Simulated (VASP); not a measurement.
Write the native input for VASP 6.6.1 that does the following.

| Quantity | Value |
| --- | --- |
| Task | single point |
| Functional | PBE |
| Potentials or basis | VASP PAW PBE potentials, release 64 (Rh_pv) |
| Cutoff | 520 eV |
| k mesh | 4 × 4 × 1 |
| Occupations | gaussian, width 0.1 eV |
| Spin | no spin polarisation |
| Dipole correction | yes |
| Further INCAR settings | ALGO = Normal; EDIFF = 1e-06; NBANDS = 102 |

The structure of Rh lies in POSCAR:

```
Rh
1.0
    5.4163401145      0.0000000000      0.0000000000
   -2.7081700572      4.6906881347      0.0000000000
    0.0000000000      0.0000000000     20.4224231846
Rh
12
Direct
    0.3333333333      0.1666666667      0.3917262867
    0.3333333333      0.6666666667      0.3917262867
    0.8333333333      0.1666666667      0.3917262867
    0.8333333333      0.6666666667      0.3917262867
    0.6666666667      0.3333333333      0.4970913540
    0.6666666667      0.8333333333      0.4970913540
    0.1666666667      0.3333333333      0.4970913540
    0.1666666667      0.8333333333      0.4970913540
    0.0000000000      0.5000000000      0.6024289898
    0.0000000000      0.0000000000      0.6024289898
    0.5000000000      0.5000000000      0.6024289898
    0.5000000000      0.0000000000      0.6024289898
```

One way to write it, as run:

INCAR

```
SYSTEM = Rh
ALGO     = Normal         ! electronic algorithm
DIPOL    = 0.5 0.5 0.497
EDIFF    = 1E-6           ! SCF threshold, eV
ENCUT    = 520            ! plane-wave cutoff, eV
GGA      = PE             ! functional
IDIPOL   = 3            
ISIF     = 2              ! what is computed and relaxed
ISMEAR   = 0              ! smearing method
LASPH    = .TRUE.         ! aspherical terms in the spheres
LCHARG   = .FALSE.        ! write CHGCAR
LDIPOL   = .TRUE.       
LREAL    = .FALSE.        ! projectors in reciprocal space
LWAVE    = .FALSE.        ! write WAVECAR
NBANDS   = 102            ! bands
NELM     = 60             ! most SCF steps
PREC     = Accurate       ! precision mode
SIGMA    = 0.1            ! smearing width, eV
```

KPOINTS

```
k-points
0
G
  4 4 1
  0 0 0
```

Potentials or basis: VASP PAW PBE potentials, release 64 (Rh_pv).

Run with:

```sh
$ cat potpaw_PBE.64/Rh_pv/POTCAR > POTCAR
$ mpirun -np 1 vasp_std > vasp.out
```

Results of the run:

```
Largest force          : 0.016 eV/Å
Band gap on the k mesh : zero (bands 90 and 91 overlap by 0.75 eV)
```

It took 4.8 min on 1 thread of Intel(R) Xeon(R) 6975P-C (Granite Rapids), on a shared host, peak memory 0.61 GiB.
